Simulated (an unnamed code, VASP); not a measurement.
# BaTa3O2 in VASP and in the unnamed code

File INCAR:

```
PREC = Accurate
ENCUT = 700
EDIFF = 1E-7
ISMEAR = 0
SIGMA = 0.1
LREAL = F
LASPH = T
NELM = 120
ALGO = Normal
ISIF = 3
LWAVE = F
LCHARG = F
GGA = PE
IBRION = 2
NSW = 90
EDIFFG = -0.04
GGA_COMPAT = F
NELMIN = 4
```

The input KPOINTS:

```
regular mesh
0
Gamma
  3 3 6
```

File POSCAR:

```
BaTa3O2
1.0
    6.8403695656      0.0000000000      0.0000000000
   -3.4201847828      5.9239338151      0.0000000000
    0.0000000000      0.0000000000      3.1068247572
Ba Ta O
1 3 2
Direct
    0.0000000000      0.0000000000      0.5000000000
    0.5000000000      0.0000000000      0.0000000000
    0.0000000000      0.5000000000      0.0000000000
    0.5000000000      0.5000000000      0.0000000000
    0.3333333333      0.6666666667      0.0000000000
    0.6666666667      0.3333333333      0.0000000000
```

Input for the unnamed code:

```yaml
crystal:
  lattice:
    - [6.8403695656, 0.0, 0.0]
    - [-3.4201847828, 5.9239338151, 0.0]
    - [0.0, 0.0, 3.1068247572]
  atoms:
    - { symbol: Ba, position: [0.0, 0.0, 0.5] }
    - { symbol: Ta, position: [0.5, 0.0, 0.0] }
    - { symbol: Ta, position: [0.0, 0.5, 0.0] }
    - { symbol: Ta, position: [0.5, 0.5, 0.0] }
    - { symbol: O, position: [0.3333333333, 0.6666666667, 0.0] }
    - { symbol: O, position: [0.6666666667, 0.3333333333, 0.0] }
basis:
  ecutwfc: 420
kpoints:
  mp_grid: { grid: [3, 3, 6] }
hamiltonian:
  xc: pbe
scf:
  occupations: { method: gaussian, width: 0.1 }
  lower_state_search: "off"
output:
  forces: true
  stress: true
  eigenvalues: true
relax:
  adjacent_minimum: "off"
  f_tol: 0.04
  max_steps: 70
  cell: { stress_tol: 0.4 }
```

Alike in both runs: task relaxation of cell and atoms; functional PBE; k mesh 3 × 3 × 6; occupations gaussian, width 0.1 eV; no spin polarisation.

```csv
,VASP,unnamed code
version,VASP 6.6.1,unnamed code
potentials or method,"VASP PAW PBE potentials, release 64 (Ba_sv, Ta_sv_GW, O)","scalar-relativistic, plane waves, PAW"
plane-wave cutoff (eV),700,420
valence electrons in the cell,61,61
```

|  | VASP | unnamed code | unnamed code less VASP |
| --- | --- | --- | --- |
| gap on the k mesh at the Fermi level, each at its own relaxed structure (eV) | none | none | - |
| relaxed volume (Å³/atom) | 20.32 | 20.28 | -0.044 |
| relaxed length of the cell vector where the two differ most in proportion (Å) | 2.963 | 2.959 | -0.0039 |

A gap of «none» marks a metal or a gap that the smearing closes.

Spin-orbit coupling is off throughout.

How long it took:

- unnamed code: 36 s of wall time on 1 thread of an Intel Xeon at 2.5 GHz (Skylake/Cascade Lake), started by `dft run input.yaml --threads 1 --pin off --max-ram 2560MiB --backend cpu --events-out ev --progress --plain --runs-dir out`.

Each run was timed once on a host shared with other jobs, which can slow it. The unnamed code's time covers its whole relaxation, of 4 steps. The unnamed code was a development build. These times show the scale of the cost.
